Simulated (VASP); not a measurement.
Cu, 1 atom in the cell. Symmetry: Fm-3m, No. 225, cubic system. Conventional cell: a = 3.630 Å, b = 3.630 Å, c = 3.630 Å, α = 90.00°, β = 90.00°, γ = 90.00°. Cu (site symmetry m-3m) has 12 Cu at 2.57 Å within 3.4 Å. 

- Program: VASP 6.6.1
- Task: single point
- Functional: PBE
- Potentials or basis: VASP PAW PBE potentials, release 64 (Cu)
- Cutoff: 600 eV
- k mesh: 20 × 20 × 20
- Occupations: gaussian, width 0.3 eV
- Spin: no spin polarisation
- Dipole correction: no
- Further INCAR settings: ALGO = Normal; EDIFF = 1e-06; NBANDS = 12

Potentials or basis: VASP PAW PBE potentials, release 64 (Cu).

Command:

```console
$ cat potpaw_PBE.64/Cu/POTCAR > POTCAR
$ mpirun -np 1 vasp_std > vasp.out
```

Hardware: 1 thread of AMD EPYC (Zen 3), with other jobs on the host.

Q: How long does it take, and how much memory?

A: Wall time 43 s on 1 thread of AMD EPYC (Zen 3), with other jobs on the host, peak memory 0.14 GiB. Counts: scf iterations 11, k points 256.
